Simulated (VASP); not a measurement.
Write the native input for VASP 6.6.1 that does the following.

```yaml
Task: single point
Functional: PBEsol
Potentials_or_basis: VASP PAW PBE potentials, release 64 (Nb_sv, V_sv, Re)
Cutoff: 520 eV
k_mesh: 8 × 8 × 8
Occupations: gaussian, width 0.1 eV
Spin: no spin polarisation
Dipole_correction: no
Further_INCAR_settings: ALGO = Normal; EDIFF = 1e-07; NBANDS = 24
```

The structure of NbVRe lies in POSCAR:

```
NbVRe
1.0
    0.0000000000      2.2317014164      6.5164208726
    1.5417650061      0.0000000000      6.5164208726
    1.5417650061      2.2317014164      0.0000000000
Nb V Re
1 1 1
Direct
    0.9990702590      0.9990702590      0.0009297410
    0.3273458051      0.3273458051      0.6726541949
    0.6735839359      0.6735839359      0.3264160641
```

These files were run (other wordings do the same):

INCAR

```
ALGO = Normal
EDIFF = 1E-7
ENCUT = 520
GGA = PS
ISIF = 2
ISMEAR = 0
LASPH = True
LCHARG = False
LREAL = False
LWAVE = False
NBANDS = 24
NELM = 100
PREC = Accurate
SIGMA = 0.1
```

KPOINTS

```
k-points
0
Gamma
  8 8 8
```

Potentials or basis: VASP PAW PBE potentials, release 64 (Nb_sv, V_sv, Re).

The run is started by

```bash
$ cat potpaw_PBE.64/Nb_sv/POTCAR potpaw_PBE.64/V_sv/POTCAR potpaw_PBE.64/Re/POTCAR > POTCAR
$ mpirun -np 1 vasp_std > vasp.out
```

Results of the run:

The pressure is 0.0 GPa and the largest force is 0.026 eV/Å.

Caveat: the PAW data sets were made with another functional, which shifts forces and pressure a little.

It took 3.1 min on 1 thread of AMD EPYC 9R45 96-Core Processor (Zen 5) (shared host), peak memory 0.27 GiB.
